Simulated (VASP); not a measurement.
# Ni (Fd-3m) in VASP: further runs, part 2 of 2

VASP 6.6.1. Earlier steps stand in the parts before.

### 3 Single point, r2SCAN, collinear spin, ferromagnetic start

The input, POSCAR:

```
Ni
1.0
    0.0000000000      2.5131022434      2.5131022434
    2.5131022434      0.0000000000      2.5131022434
    2.5131022434      2.5131022434      0.0000000000
Ni
2
Direct
    0.1250000000      0.1250000000      0.1250000000
    0.8750000000      0.8750000000      0.8750000000
```

The input, INCAR.step1:

```
PREC = Accurate ; ENCUT = 520
ISMEAR = -1 ; SIGMA = 0.1
LREAL = False ; LASPH = True
NELM = 150 ; ISPIN = 2
MAGMOM = 0.93 0.93 ; LMAXMIX = 4
NBANDS = 21 ; GGA = PE
ALGO = Normal ; EDIFF = 1E-4
LWAVE = True ; LCHARG = False
```

The input, INCAR.step2:

```
PREC = Accurate ; ENCUT = 520
EDIFF = 1E-6 ; ISMEAR = -1
SIGMA = 0.1 ; LREAL = False
LASPH = True ; NELM = 150
ALGO = Normal ; ISIF = 2
LWAVE = False ; LCHARG = False
ISPIN = 2 ; MAGMOM = 0.93 0.93
LORBIT = 11 ; LMAXMIX = 4
METAGGA = R2SCAN ; LMIXTAU = True
NBANDS = 21 ; ISTART = 1
```

The input, KPOINTS:

```
regular mesh
0
Gamma
  6 6 6
```

Potentials or basis: VASP PAW PBE potentials, release 64 (Ni).

Run with:

```sh
cat potpaw_PBE.64/Ni/POTCAR > POTCAR
cp INCAR.step1 INCAR
mpirun -np 1 vasp_std > vasp.out
cp INCAR.step2 INCAR
mpirun -np 1 vasp_std > vasp.out
```

OUTCAR:

```text
PREC = Accurate
   ENCUT = 520
   EDIFF = 1E-6
   ISMEAR = -1
   LREAL = False
   LASPH = True
   NELM = 150
   ISIF = 2
   ISPIN = 2
   LORBIT = 11
   METAGGA = R2SCAN
   ISTART = 1

 ion  position               nearest neighbor table
   1  0.125  0.125  0.125-   2 2.18   2 2.18   2 2.18   2 2.18
   2  0.875  0.875  0.875-   1 2.18   1 2.18   1 2.18   1 2.18

  LATTYP: Found a face centered cubic cell.
 ALAT       =     5.0262044868

  Lattice vectors:

 A1 = (   0.0000000000,   2.5131022434,   2.5131022434)
 A2 = (   2.5131022434,   0.0000000000,   2.5131022434)
 A3 = (   2.5131022434,   2.5131022434,   0.0000000000)

Analysis of symmetry for initial positions (statically):
=====================================================================
 Subroutine PRICEL returns:
 Original cell was already a primitive cell.

 Routine SETGRP: Setting up the symmetry group for a
 face centered cubic supercell.

 Subroutine GETGRP returns: Found 48 space group operations
 (whereof 12 operations were pure point group operations)
 out of a pool of 48 trial point group operations.

The static configuration has the point symmetry D_3d.
 The point group associated with its full space group is O_h .

Analysis of symmetry for dynamics (positions and initial velocities):
=====================================================================
 Subroutine PRICEL returns:
 Original cell was already a primitive cell.

 Routine SETGRP: Setting up the symmetry group for a
 face centered cubic supercell.

 Subroutine GETGRP returns: Found 48 space group operations
 (whereof 12 operations were pure point group operations)
 out of a pool of 48 trial point group operations.

The dynamic configuration has the point symmetry D_3d.
 The point group associated with its full space group is O_h .

Analysis of structural, dynamic, and magnetic symmetry:
[... 144 lines left out ...]
  ---------------------------------------------------
  ext. energy  EPLUGINS =         0.00000000
  ---------------------------------------------------
  free energy    TOTEN  =       -21.42955310 eV

  energy without entropy =      -21.33838665  energy(sigma->0) =      -21.38396988

 E-fermi :   5.1298     XC(G=0): -11.5762

 val. band max:        5.0804455978   @ k =   0.5000   0.3333   0.1667
 cond. band min:       5.1654015500   @ k =   0.0000   0.0000   0.0000
 fundamental gap:      0.0849559522
 Fermi energy:         5.1297803173

 spin component 1

 k-point     1 :       0.0000    0.0000    0.0000
  band No.  band energies     occupation
      1      -1.9215      1.00000
      2       1.4021      1.00000
      3       1.4022      1.00000
      4       1.4022      1.00000
      5       1.4143      1.00000
      6       1.4143      1.00000
[... 373 lines left out ...]
     20      30.6550      0.00000
     21      31.1137      0.00000
 Fermi energy:         5.1297803173

 spin component 2

 k-point     1 :       0.0000    0.0000    0.0000
  band No.  band energies     occupation
      1      -2.0676      1.00000
      2       2.3272      1.00000
      3       2.3272      1.00000
      4       2.4834      1.00000
      5       2.4835      1.00000
      6       2.4835      1.00000
[... 373 lines left out ...]
     20      30.8347      0.00000
     21      31.2667      0.00000

------------------------ aborting loop because EDIFF is reached ----------------------------------------

  FORCE on cell =-STRESS in cart. coord.  units (eV):
  Direction    XX          YY          ZZ          XY          YZ          ZX
  --------------------------------------------------------------------------------------
  -------------------------------------------------------------------------------------
  Total        0.0561240      0.0561240      0.0561240      0.0000000      0.0000000      0.0000000
  in kB        2.8326854      2.8326854      2.8326854      0.0000000      0.0000000      0.0000000
  external PRESSURE =       2.8326854 kB  Pullay stress =       0.0000000 kB

 VOLUME and BASIS-vectors are now :
 -----------------------------------------------------------------------------
  energy-cutoff  :      520.00
  volume of cell :       31.74
      direct lattice vectors                 reciprocal lattice vectors
     0.000000000  2.513102243  2.513102243    -0.198957285  0.198957285  0.198957285
     2.513102243  0.000000000  2.513102243     0.198957285 -0.198957285  0.198957285
     2.513102243  2.513102243  0.000000000     0.198957285  0.198957285 -0.198957285

 POSITION                                       TOTAL-FORCE (eV/Angst)
 -----------------------------------------------------------------------------------
      0.62828      0.62828      0.62828        -0.000000     -0.000000     -0.000000
      4.39793      4.39793      4.39793         0.000000      0.000000      0.000000
 -----------------------------------------------------------------------------------
    total drift:                                0.000000      0.000000     -0.000000

  FREE ENERGIE OF THE ION-ELECTRON SYSTEM (eV)
  ---------------------------------------------------
  free  energy   TOTEN  =       -21.4295531002 eV

  energy  without entropy=      -21.3383866504  energy(sigma->0) =      -21.38396988

 total charge

# of ion       s       p       d       tot
------------------------------------------
    1        0.573   0.378   8.361   9.313
    2        0.573   0.378   8.361   9.313
--------------------------------------------------
tot          1.147   0.757  16.722  18.625

 magnetization (x)

# of ion       s       p       d       tot
------------------------------------------
    1       -0.025  -0.034   0.886   0.827
    2       -0.025  -0.034   0.886   0.827
--------------------------------------------------
tot         -0.049  -0.068   1.772   1.655
```

OSZICAR.step1:

```text
N       E                     dE             d eps       ncg     rms          rms(c)
DAV:   1     0.105340609319E+03    0.10534E+03   -0.88794E+03  1368   0.122E+03
DAV:   2    -0.385128625942E+01   -0.10919E+03   -0.10006E+03  1354   0.224E+02
DAV:   3    -0.988320198989E+01   -0.60319E+01   -0.58235E+01  1579   0.631E+01
DAV:   4    -0.996535750172E+01   -0.82156E-01   -0.82108E-01  1477   0.715E+00
DAV:   5    -0.996754835533E+01   -0.21909E-02   -0.21908E-02  1550   0.115E+00    0.119E+01
DAV:   6    -0.969827416638E+01    0.26927E+00   -0.10789E+01  1568   0.550E+01    0.110E+01
DAV:   7    -0.860194809725E+01    0.10963E+01   -0.32793E+00  1599   0.267E+01    0.235E+00
DAV:   8    -0.859553783449E+01    0.64103E-02   -0.26624E-02  1518   0.132E+00    0.144E+00
DAV:   9    -0.859025120266E+01    0.52866E-02   -0.21047E-03  1854   0.562E-01    0.438E-01
DAV:  10    -0.858903163476E+01    0.12196E-02   -0.15564E-03  1799   0.599E-01    0.772E-02
DAV:  11    -0.858907757090E+01   -0.45936E-04   -0.13501E-04  1203   0.113E-01
   1 F= -.85890776E+01 E0= -.85354514E+01  d E =-.107252E+00  mag=     1.5096
```

Run time: 3.6 min. Hardware: 1 thread of Intel Xeon 6975P-C, shared host; peak memory 0.19 GiB.

Results:

```
Free energy                                           : -21.4296 eV
Pressure                                              : 0.3 GPa
Net moment                                            : 1.64 μB per cell
Site moments                                          : Ni +0.83 μB
Valence electrons inside the program's atomic spheres : Ni 9.31
```

Caveat: the k points lie up to 0.36 Å⁻¹ apart; the PAW data sets were made with another functional, which shifts forces and pressure a little.

### 4 Single point, r2SCAN

This run uses another cell than the first one, of 15.76 Å³/atom, 0.993 times its volume.

The input, POSCAR:

```
Ni
1.0
    0.0000000000      2.5072019934      2.5072019934
    2.5072019934      0.0000000000      2.5072019934
    2.5072019934      2.5072019934      0.0000000000
Ni
2
Direct
    0.1250000000      0.1250000000      0.1250000000
    0.8750000000      0.8750000000      0.8750000000
```

The input, INCAR.step1:

```
SYSTEM = Ni
PREC     = Accurate       ! precision mode
ENCUT    = 520            ! plane-wave cutoff, eV
ISMEAR   = -1             ! smearing method
SIGMA    = 0.1            ! smearing width, eV
LREAL    = .False.        ! projectors in reciprocal space
LASPH    = .True.         ! aspherical terms in the spheres
NELM     = 100            ! most SCF steps
NBANDS   = 17             ! bands
GGA      = PE             ! functional
ALGO     = Normal         ! electronic algorithm
EDIFF    = 1E-4           ! SCF threshold, eV
LWAVE    = .True.         ! write WAVECAR
LCHARG   = .False.        ! write CHGCAR
```

The input, INCAR.step2:

```
SYSTEM = Ni
PREC     = Accurate       ! precision mode
ENCUT    = 520            ! plane-wave cutoff, eV
EDIFF    = 1E-7           ! SCF threshold, eV
ISMEAR   = -1             ! smearing method
SIGMA    = 0.1            ! smearing width, eV
LREAL    = .False.        ! projectors in reciprocal space
LASPH    = .True.         ! aspherical terms in the spheres
NELM     = 100            ! most SCF steps
ALGO     = Normal         ! electronic algorithm
ISIF     = 2              ! what is computed and relaxed
LWAVE    = .False.        ! write WAVECAR
LCHARG   = .False.        ! write CHGCAR
METAGGA  = R2SCAN         ! meta-GGA
LMIXTAU  = .True.       
NBANDS   = 17             ! bands
ISTART   = 1
```

The input, KPOINTS:

```
regular mesh
0
Gamma
  11 11 11
  0 0 0
```

Run with:

```sh
cat potpaw_PBE.64/Ni/POTCAR > POTCAR
cp INCAR.step1 INCAR
mpirun -np 1 vasp_std > vasp.out
cp INCAR.step2 INCAR
mpirun -np 1 vasp_std > vasp.out
```

Run time: 88 s. Hardware: 1 thread of Intel Xeon Platinum 8488C (Sapphire Rapids), shared host; peak memory 0.17 GiB.

The run converged. Its results:

* Free energy: -21.1607 eV
* Pressure: 0.0 GPa
* Band gap on the k mesh: zero (band 10 reaches 4.96 eV, above the bottom of band 11 at 4.64 eV)

Levels at points of the mesh, in eV from the Fermi level:
| k point | band 7 | band 8 | band 9 | band 10 | band 11 | band 12 | band 13 | band 14 |
| --- | --- | --- | --- | --- | --- | --- | --- | --- |
| (0.00, 0.00, 0.00) | -1.15 | -1.15 | -1.15 | -0.12 | -0.12 | 12.80 | 12.80 | 12.80 |

Caveat: the PAW data sets were made with another functional, which shifts forces and pressure a little; the run has no spin polarisation. Spin polarisation is off, so any magnetic state and its effect on volume and gap are missing.
